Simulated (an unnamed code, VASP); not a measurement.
AgBr in VASP and in the unnamed code

The input POSCAR:

```
AgBr
1.0
    4.0921162106      0.0000000000      0.0414619171
    0.0000000000      4.0919047452      0.0000000000
   -0.0576709922      0.0000000000      5.7835259946
Ag Br
2 2
Direct
    0.7499714259      0.7500000000      0.7499778862
    0.2500285741      0.2500000000      0.2500221138
    0.2499845032      0.2500000000      0.7500035515
    0.7500154968      0.7500000000      0.2499964485
```

The input INCAR.step1:

```
ALGO = Normal ; EDIFF = 1E-5
ENCUT = 400 ; GGA = PE
GGA_COMPAT = F ; ISIF = 2
ISMEAR = 0 ; KPAR = 4
LASPH = T ; LCHARG = F
LREAL = F ; LWAVE = T
NBANDS = 26 ; NELM = 120
PREC = Accurate ; SIGMA = 0.01
```

File INCAR.step2:

```
AEXX = 1.0 ; AGGAC = 0.0
ALDAC = 0.0 ; ALGO = Normal
EDIFF = 1E-6 ; ENCUT = 400
GGA = PE ; GGA_COMPAT = F
ISIF = 2 ; ISMEAR = 0
ISTART = 1 ; KPAR = 4
LASPH = T ; LCHARG = F
LHFCALC = T ; LREAL = F
LWAVE = F ; NBANDS = 26
NELM = 120 ; PREC = Accurate
PRECFOCK = Normal ; SIGMA = 0.01
```

Contents of KPOINTS:

```
k-points
0
Gamma
  4 4 4
```

Input for the unnamed code:

```yaml
crystal:
  lattice:
    - [4.0921162106, 0.0, 0.0414619171]
    - [0.0, 4.0919047452, 0.0]
    - [-0.0576709922, 0.0, 5.7835259946]
  atoms:
    - { symbol: Ag, position: [0.7499714259, 0.75, 0.7499778862] }
    - { symbol: Ag, position: [0.2500285741, 0.25, 0.2500221138] }
    - { symbol: Br, position: [0.2499845032, 0.25, 0.7500035515] }
    - { symbol: Br, position: [0.7500154968, 0.75, 0.2499964485] }
kpoints:
  mp_grid: { grid: [4, 4, 4] }
  band_path:
    path:
      - [0.0, 0.0, 0.0]
      - [0.5000257513, 0.4999742487, 0.0001134483]
      - [0.5000257513, 0.4999742487, 0.5001134419]
      - [0.5000257513, 0.0, 0.5001134419]
      - [0.2497264873, 0.0, 1.0000566463]
      - [0.7503250153, 0.0, 0.0001702375]
      - [0.7503250153, 0.2497007655, 0.0001702375]
      - [0.2497264873, 0.2497007655, 1.0000566463]
    npoints: 1
hamiltonian:
  xc: hf
scf:
  occupations: { method: fixed }
  n_extra_bands: 5
output:
  forces: true
  stress: true
  eigenvalues: true
```

Alike in both runs: task single point; functional HF; k mesh 4 × 4 × 4; no spin polarisation.

```csv
,VASP,unnamed code
version,VASP 6.6.1,unnamed code
potentials or method,"VASP PAW PBE potentials, release 64 (Ag, Br)","plane waves, PAW"
plane-wave cutoff (eV),400,420
occupations,"gaussian, width 0.01 eV",fixed
valence electrons in the cell,36,52
```

```csv
,VASP,unnamed code,unnamed code less VASP
gap on the k mesh at the Fermi level (eV),9.43,9.52,+0.094
pressure (GPa),8.2,8.9,+0.68
```

VASP's potentials were made for PBE, not for HF. VASP's potentials hold 36 valence electrons a cell and the unnamed code's 52, so a difference there can come from the potentials and not from the codes. The unnamed code's warnings: stress exchange threshold loose, stress scf threshold loose.

Run times:

|  | VASP | unnamed code |
| --- | --- | --- |
| wall time | not given | 5.2 min |
| run on | 4 cores (one MPI rank each) | 2 threads |
| processor | AMD EPYC 9R45 (Zen 5) | Arm Neoverse N1 |
| launch command | `mpirun -np 4 vasp_std > vasp.out` | `dft run input.yaml --threads 2 --pin off --max-ram 2211MiB --backend cpu --events-out ev --progress --plain --runs-dir out` |

Each time is that of a single run on a host shared with other jobs, which can slow it. A run may also have computed things that aren't shown. The unnamed code was a development build.
